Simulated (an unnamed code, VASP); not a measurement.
Two plane-wave programs on SnO2

```
Sn O
1.0
     0.00000    2.57415    2.57415
     2.57415    0.00000    2.57415
     2.57415    2.57415    0.00000
Sn O
1 2
Direct
  0.00000 0.00000 0.00000
  0.75000 0.75000 0.75000
  0.25000 0.25000 0.25000
```

Alike in both runs: functional HSE06; k mesh 5 × 5 × 5; occupations fermi-dirac, width 0.05 eV; no spin polarisation.

|  | VASP | unnamed code |
| --- | --- | --- |
| version | VASP 6.6.1 | unnamed code |
| potentials or method | VASP PAW PBE potentials, release 64 (Sn_d, O) | unnamed-code PAW |
| plane-wave cutoff (eV) | 520 | 420 |
| valence electrons in the cell | 26 | 26 |
| task | single point | band structure |

```tsv
	VASP	unnamed code	unnamed code less VASP
gap on the k mesh at the Fermi level (eV)	1.27	1.28	+0.014
least direct gap on the mesh (eV)	2.52	2.54	+0.014
pressure (GPa)	-11.7	-12.4	-0.73
```

The k mesh is coarse, so the values compare programs but aren't converged. Noted on the unnamed code's run: the k mesh misses the band edges, so the gap on the mesh is wider than the one along the path.

How long it took:

|  | VASP | unnamed code |
| --- | --- | --- |
| wall time | not given | 118 s |
| run on | 1 core | 2 threads |
| processor | Intel Xeon Platinum 8259CL (Skylake/Cascade Lake) | Arm Neoverse V1 |
| launch command | `mpirun -np 1 vasp_std > vasp.out` | `dft run input.yaml --threads 2 --pin off --max-ram 5632MiB --backend cpu --events-out ev --progress --plain --runs-dir out` |

Each run was timed once on a shared host, so it is rough. A run may also have computed things that aren't shown. The unnamed code was a development build. These times show the scale of the cost.
